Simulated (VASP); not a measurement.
Runs of VASP 6.6.1 on Ta3Ti. The structure is that of space group Im-3m (No. 229), or close to it. The cells are those of the table. The cell was generated, and may not be a known phase.

| task | cell | k mesh | cutoff (eV) | gap on the mesh (eV) | pressure (GPa) | relaxed volume (Å³/atom) |
| --- | --- | --- | --- | --- | --- | --- |
| single point | a = 4.710 Å, angles 109.5°, 4 atoms | 12 × 12 × 12 | 520 | none | 0.0 | - |
| relaxation of cell and atoms | relaxed from a = 4.662 Å, angles 109.5°, 4 atoms | 4 × 4 × 4 | 600 | none | 0.0 | 20.03 |
| single point | a = 4.662 Å, angles 109.5°, 4 atoms | 4 × 4 × 4 | 520 | none | (a) | - |
| relaxation of cell and atoms | relaxed from a = 4.704 Å, angles 109.5°, 4 atoms | 12 × 12 × 12 | 600 | none | 0.0 | 20.12 |
| single point | a = 4.704 Å, angles 109.5°, 4 atoms | 4 × 4 × 4 | 520 | none | -0.1 | - |

Alike in all rows: level PBE; potentials or basis VASP PAW PBE potentials, release 64 (Ti_sv, Ta_pv); no spin polarisation; smearing gaussian 0.1 eV.

Fill in the values left out.

(a) 3.4.

Caveats: some runs use coarse meshes; spin-orbit coupling is left out, which moves the levels of the heavy elements.

A k mesh can miss the band edges, and the runs leave out spin-orbit coupling on Ta.

A gap of «none» marks levels without a gap at the run's occupations.

Wall times with 4 atoms in the input: PBE single point (3 runs), 21 s to 7.6 min each; PBE cell relaxation (2 runs), 1.8 to 18 min each. They ran on one MPI rank of Intel Xeon Platinum 8259CL (Skylake/Cascade Lake). Launch command: `mpirun -np 1 vasp_std > vasp.out`. Each time covers all that its run computed. The hosts were shared with other jobs.
